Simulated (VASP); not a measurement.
# Sb in VASP: single point with PBE+D3(BJ)

Aim: the single point of Sb with PBE+D3(BJ).

Everything below comes from runs of VASP 6.6.1. Logs are shortened: lines on timing, memory, paths and dates and some standing lists are left out, and cuts for length are marked.

### Step 1. The cell of the first run

The cell holds a sheet with vacuum, 2 atoms: a = 4.069 Å, b = 4.069 Å, c = 27.100 Å, α = 90.00°, β = 90.00°, γ = 120.00°.

### Step 2. Single point, PBE+D3(BJ)

Input file INCAR:

```
  ALGO = Normal
  DIPOL = 0.5 0.5 0.289
  EDIFF = 1E-6
  ENCUT = 400
  GGA = PE
  GGA_COMPAT = F
  IDIPOL = 3
  ISIF = 2
  ISMEAR = 0
  IVDW = 12
  LASPH = T
  LCHARG = F
  LDIPOL = T
  LREAL = F
  LWAVE = F
  NBANDS = 22
  NELM = 120
  NELMDL = -8
  PREC = Accurate
  SIGMA = 0.03
```

Input file KPOINTS:

```
k-points
0
Gamma
  12 12 1
```

Input file POSCAR:

```
Sb
1.0
    4.0685005379      0.0000000000      0.0000000000
   -2.0342502689      3.5234248211      0.0000000000
    0.0000000000      0.0000000000     27.1000000030
Sb
2
Direct
    0.3333333333      0.6666666667      0.2583030261
    0.6666666667      0.3333333333      0.3191877487
```

Potentials or basis: VASP PAW PBE potentials, release 64 (Sb_d_GW).

Started as:

```bash
$ cat potpaw_PBE.64/Sb_d_GW/POTCAR > POTCAR
$ mpirun -np 1 vasp_std > vasp.out
```

OUTCAR:

```text
EDIFF = 1E-6
   ENCUT = 400
   GGA = PE
   ISIF = 2
   ISMEAR = 0
   IVDW = 12
   LASPH = T
   LREAL = F
   NELM = 120
   NELMDL = -8
   PREC = Accurate
 IVDW          = 12

 ion  position               nearest neighbor table
   1  0.333  0.667  0.258-   2 2.87   2 2.87   2 2.87
   2  0.667  0.333  0.319-   1 2.87   1 2.87   1 2.87

  LATTYP: Found a hexagonal cell.
 ALAT       =     4.0685005379
 C/A-ratio  =     6.6609306673

  Lattice vectors:

 A1 = (   4.0685005379,   0.0000000000,   0.0000000000)
 A2 = (  -2.0342502689,   3.5234248211,   0.0000000000)
 A3 = (   0.0000000000,   0.0000000000,  27.1000000030)

Analysis of symmetry for initial positions (statically):
=====================================================================
 Subroutine PRICEL returns:
 Original cell was already a primitive cell.

 Routine SETGRP: Setting up the symmetry group for a
 hexagonal supercell.

 Subroutine GETGRP returns: Found 12 space group operations
 (whereof  6 operations were pure point group operations)
 out of a pool of 24 trial point group operations.

The static configuration has the point symmetry C_3v.
 The point group associated with its full space group is D_3d.

Analysis of symmetry for dynamics (positions and initial velocities):
=====================================================================
 Subroutine PRICEL returns:
 Original cell was already a primitive cell.

 Routine SETGRP: Setting up the symmetry group for a
 hexagonal supercell.

 Subroutine GETGRP returns: Found 12 space group operations
 (whereof  6 operations were pure point group operations)
 out of a pool of 24 trial point group operations.

The dynamic configuration has the point symmetry C_3v.
 The point group associated with its full space group is D_3d.

 Subroutine INISYM returns: Found 12 space group operations
 (whereof  6 operations are pure point group operations),
 and found     1 'primitive' translations

----------------------------------------------------------------------------------------

                                     Primitive cell

  volume of cell :     388.4800

  direct lattice vectors                    reciprocal lattice vectors
     4.068500538  0.000000000  0.000000000     0.245790800  0.141907384  0.000000000
    -2.034250269  3.523424821  0.000000000     0.000000000  0.283814769  0.000000000
     0.000000000  0.000000000 27.100000003     0.000000000  0.000000000  0.036900369

  length of vectors
     4.068500538  4.068500538 27.100000003     0.283814769  0.283814769  0.036900369

  position of ions in fractional coordinates (direct lattice)
     0.333333333  0.666666667  0.258303026
     0.666666667  0.333333333  0.319187749

  ion indices of the primitive-cell ions
   primitive index   ion index
                 1           1
                 2           2

----------------------------------------------------------------------------------------

 KPOINTS: k-points

Automatic generation of k-mesh.
 Grid dimensions read from file:
 generate k-points for:   12   12    1

 Generating k-lattice:

  Cartesian coordinates                     Fractional coordinates (reciprocal lattice)
     0.020482567  0.011825615  0.000000000     0.083333333  0.000000000  0.000000000
     0.000000000  0.023651231  0.000000000     0.000000000  0.083333333  0.000000000
     0.000000000  0.000000000  0.036900369     0.000000000  0.000000000  1.000000000

  Length of vectors
     0.023651231  0.023651231  0.036900369

  Shift w.r.t. Gamma in fractional coordinates (k-lattice)
     0.000000000  0.000000000  0.000000000

 Subroutine IBZKPT returns following result:
 ===========================================

 Found     19 irreducible k-points:

 Following reciprocal coordinates:
            Coordinates               Weight
  0.000000  0.000000  0.000000      1.000000
  0.083333 -0.000000  0.000000      6.000000
  0.166667 -0.000000  0.000000      6.000000
  0.250000 -0.000000  0.000000      6.000000
  0.333333 -0.000000  0.000000      6.000000
  0.416667 -0.000000  0.000000      6.000000
[... 11 lines left out ...]
  0.333333  0.250000  0.000000     12.000000
  0.333333  0.333333  0.000000      2.000000
   k-points           NKPTS =     19   k-points in BZ     NKDIM =     19   number of bands    NBANDS=     22
   number of dos      NEDOS =    301   number of ions     NIONS =      2
   total plane-waves  NPLWV = 141120
   dimension x,y,z NGX =    28 NGY =   28 NGZ =  180
   dimension x,y,z NGXF=    56 NGYF=   56 NGZF=  360
   ions per type =               2
   NGX,Y,Z   is equivalent  to a cutoff of  11.44, 11.44, 11.04 a.u.
   NGXF,Y,Z  is equivalent  to a cutoff of  22.88, 22.88, 22.08 a.u.
 SYSTEM =  unknown system
   PREC   = accura    normal or accurate (medium, high low for compatibility)
   ISTART =      0    job   : 0-new  1-cont  2-samecut
   ICHARG =      2    charge: 1-file 2-atom 10-const
   ISPIN  =      1    spin polarized calculation?
   LNONCOLLINEAR =      F non collinear calculations
   LSORBIT =      F    spin-orbit coupling
   LASPH  =      T    aspherical Exc in radial PAW
   ENCUT  =  400.0 eV  29.40 Ry    5.42 a.u.   6.63  6.63 44.19*2*pi/ulx,y,z
   NELM   =    120;   NELMIN=  2; NELMDL= -8     # of ELM steps
   EDIFF  = 0.1E-05   stopping-criterion for ELM
   LREAL  =      F    real-space projection
   EDIFFG = 0.1E-04   stopping-criterion for IOM
   NSW    =      0    number of steps for IOM
   IBRION =     -1    ionic relax: 0-MD 1-quasi-New 2-CG
   NFREE  =      0    steps in history (QN), initial steepest desc. (CG)
   ISIF   =      2    stress and relaxation
   ISYM   =      2    0-nonsym 1-usesym 2-fastsym
   POTIM  = 0.5000    time-step for ionic-motion
   TEBEG  =    0.0;   TEEND  =   0.0 temperature during run
   PSTRESS=    0.0 pullay stress
   NELECT =      30.0000    total number of electrons
   NUPDOWN=      -1.0000    fix difference up-down
   EMIN   =  10.00;   EMAX   =-10.00  energy-range for DOS
   EFERMI =   0.00;   METHOD = LEGACY
   ISMEAR =     0;   SIGMA  =   0.03  broadening in eV -4-tet -1-fermi 0-gaus
   EFERMI_NEDOS =   21; number of points for ismear=-14 and -15
   IALGO  =     38    algorithm
   IMIX   =      4    mixing-type and parameters
     AMIX     =   0.40;   BMIX     =  1.00
     AMIX_MAG =   1.60;   BMIX_MAG =  1.00
  volume/ion in A,a.u.               =     194.24      1310.80
  Fermi-wavevector in a.u.,A,eV,Ry     =   0.697149  1.317421  6.612662  0.486017
  Thomas-Fermi vector in A             =   1.780397
   LORBIT       =      0    0 simple, 1 ext, 2 COOP (PROOUT), +10 PAW based schemes
   GGA     = PE    functional components
   LHFCALC =     F    Hartree Fock is set to
   AEXX    =    0.0000 exact exchange contribution
   IVDW    =    12    specifies the selected vdW correction
   LEPSILON=     F    determine dielectric tensor
   LRPA    =     F    only Hartree local field effects (RPA)
 non-spin polarized calculation
 Gauss-broadening in eV      SIGMA  =   0.03
  energy-cutoff  :      400.00
  volume of cell :      388.48
 maximum number of plane-waves:      7125
 NGX is ok and might be reduce to    28

 dipolmoment           0.000000      0.000000     -0.000001 electrons x Angstroem

 number of electron      29.9999964 magnetization

 dipolmoment           0.000000      0.000000      0.000000 electrons x Angstroem

 Free energy of the ion-electron system (eV)
  ---------------------------------------------------
  ext. energy  EPLUGINS =         0.00000000
  ---------------------------------------------------
  free energy    TOTEN  =        -8.14666266 eV

  energy without entropy =       -8.14666266  energy(sigma->0) =       -8.14666266

 E-fermi :  -3.0088     XC(G=0):  -2.0738

 val. band max:       -3.2294540847   @ k =   0.0000   0.0000   0.0000
 cond. band min:      -2.0469567286   @ k =   0.3333  -0.0000   0.0000
 fundamental gap:      1.1824973561
 Fermi energy:        -3.0088185638

 k-point     1 :       0.0000    0.0000    0.0000
  band No.  band energies     occupation
      1     -31.8990      2.00000
      2     -31.8990      2.00000
      3     -31.8231      2.00000
      4     -31.8231      2.00000
      5     -31.7787      2.00000
      6     -31.7113      2.00000
[... 14 lines left out ...]
     21       1.6273      0.00000
     22       1.9149      0.00000

 k-point     2 :       0.0833   -0.0000    0.0000
  band No.  band energies     occupation
      1     -31.8984      2.00000
      2     -31.8953      2.00000
      3     -31.8226      2.00000
      4     -31.8207      2.00000
      5     -31.7776      2.00000
      6     -31.7129      2.00000
[... 14 lines left out ...]
     21       1.7112      0.00000
     22       2.0016      0.00000

 k-point     3 :       0.1667   -0.0000    0.0000
  band No.  band energies     occupation
      1     -31.8970      2.00000
      2     -31.8845      2.00000
      3     -31.8214      2.00000
      4     -31.8140      2.00000
      5     -31.7741      2.00000
      6     -31.7176      2.00000
[... 14 lines left out ...]
     21       1.9549      0.00000
     22       2.2487      0.00000
[... 351 lines left out ...]
 k-point    18 :       0.3333    0.2500    0.0000
  band No.  band energies     occupation
      1     -31.8906      2.00000
      2     -31.8093      2.00000
      3     -31.7940      2.00000
      4     -31.7759      2.00000
      5     -31.7703      2.00000
      6     -31.7421      2.00000
[... 14 lines left out ...]
     21       3.7875      0.00000
     22       4.2791      0.00000

 k-point    19 :       0.3333    0.3333    0.0000
  band No.  band energies     occupation
      1     -31.8904      2.00000
      2     -31.7924      2.00000
      3     -31.7924      2.00000
      4     -31.7922      2.00000
      5     -31.7561      2.00000
      6     -31.7561      2.00000
[... 14 lines left out ...]
     21       4.1223      0.00000
     22       4.6651      0.00000

------------------------ aborting loop because EDIFF is reached ----------------------------------------

 vacuum level on the upper side and lower side of the slab       (xc-potential included)        -0.009        -0.009

 Edisp (eV)   -0.47323

 E8    (eV) :    -0.2355

  FORCE on cell =-STRESS in cart. coord.  units (eV):
  Direction    XX          YY          ZZ          XY          YZ          ZX
  --------------------------------------------------------------------------------------
  -------------------------------------------------------------------------------------
  Total      -0.12778    -0.12778    -0.11352    -0.00000     0.00000     0.00000
  in kB      -0.52698    -0.52698    -0.46819    -0.00000     0.00000     0.00000
  external pressure =       -0.51 kB  Pullay stress =        0.00 kB

 VOLUME and BASIS-vectors are now :
 -----------------------------------------------------------------------------
  energy-cutoff  :      400.00
  volume of cell :      388.48
      direct lattice vectors                 reciprocal lattice vectors
     4.068500538  0.000000000  0.000000000     0.245790800  0.141907384  0.000000000
    -2.034250269  3.523424821  0.000000000     0.000000000  0.283814769  0.000000000
     0.000000000  0.000000000 27.100000003     0.000000000  0.000000000  0.036900369

 POSITION                                       TOTAL-FORCE (eV/Angst)
 -----------------------------------------------------------------------------------
     -0.00000      2.34895      7.00001        -0.000000      0.000000     -0.003214
      2.03425      1.17447      8.64999         0.000000     -0.000000      0.003214
 -----------------------------------------------------------------------------------
    total drift:                               -0.000000     -0.000000      0.000146

  FREE ENERGIE OF THE ION-ELECTRON SYSTEM (eV)
  ---------------------------------------------------
  free  energy   TOTEN  =        -8.6198946027 eV

  energy  without entropy=       -8.6198946027  energy(sigma->0) =       -8.61989460

 vacuum level on the upper side and lower side of the slab         1.462         1.462
```

Run time: 3 min. Hardware: 1 thread of Intel Xeon Platinum 8259CL at 2.50GHz (Skylake/Cascade Lake), shared host; peak memory 0.42 GiB.

Results:

```
Free energy                : -8.6199 eV
Largest force              : 0.003 eV/Å
Band gap on the k mesh     : 1.18 eV (least direct gap 1.66 eV)
Dispersion energy per atom : -0.237 eV
```

Forces on the atoms (eV/Å):
```
Sb   0.000  0.000 -0.003
Sb   0.000  0.000  0.003
```

Levels at points of the mesh, in eV from the valence-band top:
| k point | band 11 | band 12 | band 13 | band 14 | band 15 | band 16 | band 17 | band 18 | band 19 | band 20 |
| --- | --- | --- | --- | --- | --- | --- | --- | --- | --- | --- |
| (0.00, 0.00, 0.00) | -11.49 | -6.48 | -0.81 | 0.00 | 0.00 | 1.66 | 2.79 | 2.79 | 4.16 | 4.42 |
| (0.50, 0.00, 0.00) | -9.49 | -7.89 | -3.13 | -1.64 | -1.62 | 1.59 | 2.29 | 3.50 | 4.96 | 6.75 |

Caveat: spin-orbit coupling is left out, which moves the levels of the heavy elements.
